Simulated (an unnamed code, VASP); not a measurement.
## EuHgBi2O4 in VASP and in the unnamed code

File INCAR:

```
SYSTEM = EuHgBi2O4
  ALGO = Normal
  EDIFF = 1E-6
  ENCUT = 520
  GGA = PE
  ISIF = 2
  ISMEAR = 1
  ISPIN = 2
  LASPH = .TRUE.
  LCHARG = .TRUE.
  LDAU = .TRUE.
  LDAUJ = 0 0 0 0
  LDAUL = -1 3 -1 -1
  LDAUPRINT = 1
  LDAUTYPE = 2
  LDAUU = 0 2.68 0 0
  LELF = .TRUE.
  LMAXMIX = 6
  LORBIT = 11
  LREAL = .FALSE.
  LVHAR = .TRUE.
  LWAVE = .FALSE.
  MAGMOM = 0.01 0.01 6.69 0.04 -0.01 -0.01 -0.01 -0.01
  NBANDS = 56
  NELM = 150
  PREC = Accurate
  SIGMA = 0.0145
```

Contents of KPOINTS:

```
k-points
0
G
  6 6 3
  0 0 0
```

POSCAR

```
EuHgBi2O4
1.0
    3.7826223300      0.0000000000      0.0000000000
    0.0000000000      3.7826223300      0.0000000000
    0.0000000000      0.0000000000      9.2177421700
Bi Eu Hg O
2 1 1 4
Direct
    0.5000000000      0.5000000000      0.7392000000
    0.5000000000      0.5000000000      0.2608000000
    0.0000000000      0.0000000000      0.0000000000
    0.0000000000      0.0000000000      0.5000000000
    0.5000000000      0.0000000000      0.8540000000
    0.0000000000      0.5000000000      0.8540000000
    0.5000000000      0.0000000000      0.1460000000
    0.0000000000      0.5000000000      0.1460000000
```

Input for the unnamed code:

```yaml
crystal:
  lattice:
    - [3.78262233, 0.0, 0.0]
    - [0.0, 3.78262233, 0.0]
    - [0.0, 0.0, 9.21774217]
  atoms:
    - { symbol: Bi, position: [0.5, 0.5, 0.7392] }
    - { symbol: Bi, position: [0.5, 0.5, 0.2608] }
    - { symbol: Eu, position: [0.0, 0.0, 0.0] }
    - { symbol: Hg, position: [0.0, 0.0, 0.5] }
    - { symbol: O, position: [0.5, 0.0, 0.854] }
    - { symbol: O, position: [0.0, 0.5, 0.854] }
    - { symbol: O, position: [0.5, 0.0, 0.146] }
    - { symbol: O, position: [0.0, 0.5, 0.146] }
kpoints:
  mp_grid: { grid: [6, 6, 3], shift: [0, 0, 0] }
  band_path:
    path:
      - [0.0, 0.0, 0.0]
      - [0.0, 0.5, 0.0]
      - [0.5, 0.5, 0.0]
      - [0.0, 0.0, 0.0]
      - [0.0, 0.0, 0.5]
      - [0.0, 0.5, 0.5]
      - [0.5, 0.5, 0.5]
      - [0.0, 0.0, 0.5]
      - [0.0, 0.5, 0.0]
      - [0.0, 0.5, 0.5]
      - [0.5, 0.5, 0.0]
    npoints: 6
magnetization:
  spin_polarized: true
scf:
  occupations: { method: cold, width: 0.0145 }
  lower_state_search: "off"
  max_iter: 200
hamiltonian:
  pseudopotentials: { kind: paw }
  xc: pbe
  hubbard:
    projectors: all-electron-ortho-atomic
    sites: [{ species: Eu, l: f, u_eff: 2.68 }]
basis:
  ecutwfc: 420
  fft_grid_basis: typed
output:
  forces: true
  stress: true
  eigenvalues: true
  bader: true
  populations: true
  elf: true
  write_potential: true
  volumetric_format: npy
  dos:
    e_range: [-12, 8]
    de: 0.05
    projected: { site_lists: { Bi: [Bi], Eu: [Eu], Hg: [Hg], O: [O] } }
checkpoint:
  read: saved_state
```

Alike in both runs: task single point; functional PBE; k mesh 6 × 6 × 3; collinear spin; Hubbard terms Eu f U = 2.68 eV.

|  | VASP | unnamed code |
| --- | --- | --- |
| version | VASP 6.6.1 | unnamed code |
| potentials or method | VASP PAW PBE potentials, release 64 (Bi_d, Eu, Hg, O) | PAW plane waves |
| plane-wave cutoff (eV) | 520 | 420 |
| occupations | methfessel-paxton of order 1, width 0.0145 eV | cold, width 0.0145 eV |
| valence electrons in the cell | 83 | 91 |

The unnamed code gave:

- pressure (GPa): 18.1
- traceless stress, the component that is largest in VASP (GPa): -0.44
- rms of the force components (eV/Å): 0.594
- net moment per atom (μB): 0.81
- size of the moment on the site where the two differ most (μB): 6.08

Q: Estimate VASP's values.

A: Pressure (GPa): 18.5; traceless stress, the component that is largest in VASP (GPa): -0.55; rms of the force components (eV/Å): 0.625; net moment per atom (μB): 0.81; size of the moment on the site where the two differ most (μB): 6.11.

Site moments also hang on the region over which each program counts them. The programs project onto different local orbitals, so the same U acts differently, and such runs can settle in different states. Atom by atom the forces differ by 0.048 eV/Å (rms over components). VASP's potentials hold 83 valence electrons a cell and the unnamed code's 91, so a difference there can come from the potentials and not from the codes. The unnamed code's warnings: filled band counts differ across k points, stability check not made.

Neither program's run includes spin-orbit coupling.
